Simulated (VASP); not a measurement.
H2Pt9Se18S: single point with PBEsol

H2Pt9Se18S, a slab with vacuum:

```
Pt Se S H
1.0
    11.25000    0.00000    0.00000
    -5.62500    9.74279    0.00000
     0.00000    0.00000   13.90000
Pt Se S H
9 18 1 2
Direct
  0.00330 0.02073 0.15040
  0.01538 0.34897 0.16742
  0.99287 0.67645 0.16479
  0.33382 0.99312 0.16140
  0.35027 0.34143 0.16730
  0.35188 0.68244 0.16817
  0.67199 0.01364 0.17525
  0.66750 0.32498 0.18813
  0.65819 0.67496 0.16485
  0.22591 0.10083 0.25647
  0.12413 0.24345 0.07401
  0.23286 0.44291 0.26060
  0.10066 0.54977 0.06614
  0.21057 0.76911 0.28119
  0.12047 0.89480 0.08500
  0.55568 0.11410 0.27413
  0.44491 0.21424 0.07229
  0.58284 0.46649 0.26959
  0.44974 0.55794 0.07814
  0.56517 0.79466 0.27563
  0.47199 0.91147 0.08775
  0.90461 0.13616 0.26412
  0.77005 0.22899 0.07919
  0.92054 0.46134 0.25349
  0.76106 0.55133 0.10196
  0.87740 0.80157 0.24826
  0.77038 0.91426 0.07838
  0.38753 0.89008 0.46941
  0.38445 0.97784 0.39973
  0.43641 0.85313 0.40129
```

- Program: VASP 6.6.1
- Task: single point
- Functional: PBEsol
- Potentials or basis: VASP PAW PBE potentials, release 64 (Pt, Se, S, H)
- Cutoff: 400 eV
- k mesh: 1 × 1 × 1
- Occupations: fermi-dirac, width 0.05 eV
- Spin: no spin polarisation

```yaml
Largest_force: 3.284 eV/Å
```

Forces on the atoms (eV/Å):
```
Pt   0.680 -0.819  2.474
Pt  -0.040 -0.917 -1.041
Pt   1.170 -0.220  1.342
Pt   0.421  1.131  3.054
Pt  -0.565 -0.974  0.667
Pt  -1.184 -1.247  0.842
Pt   0.773  1.252  2.737
Pt  -0.287  2.333 -1.255
Pt   0.740  1.359  1.553
Se  -0.722  0.695 -0.835
Se   0.689  0.052 -0.299
Se   0.208  1.000 -0.550
Se   0.650  1.642  0.719
Se   0.255  0.349 -2.381
Se  -1.533 -0.370 -2.163
Se  -0.023 -0.952 -0.325
Se   0.337  0.647  0.894
Se  -1.120 -1.005 -0.174
Se  -0.938  0.140 -0.445
Se  -0.310 -0.156 -1.347
Se  -1.375 -2.131 -1.815
Se   0.161 -0.699 -0.568
Se   0.744  0.261  0.458
Se  -1.960 -0.056  1.427
Se   0.806 -0.688 -2.295
Se   1.259  0.304  0.108
Se   1.055 -0.957 -1.238
S   -1.990  1.320  1.482
H    0.047 -0.206  0.824
H    2.051 -1.086 -1.852
```

Levels at points of the mesh, in eV from the Fermi level:
| k point | band 99 | band 100 | band 101 | band 102 | band 103 | band 104 | band 105 | band 106 | band 107 | band 108 |
| --- | --- | --- | --- | --- | --- | --- | --- | --- | --- | --- |
| (0.00, 0.00, 0.00) | -1.00 | -0.86 | -0.74 | -0.59 | -0.52 | 0.51 | 0.68 | 0.79 | 0.81 | 0.86 |

Run time: 4.2 min on 1 thread of AMD EPYC 9R45 96-Core Processor (Zen 5) (shared host), peak memory 1.1 GiB.

Caveat: the k points lie up to 0.64 Å⁻¹ apart; the atoms stand as in a frame of molecular dynamics; the PAW data sets were made with another functional, which shifts forces and pressure a little; spin-orbit coupling is left out, which moves the levels of the heavy elements.
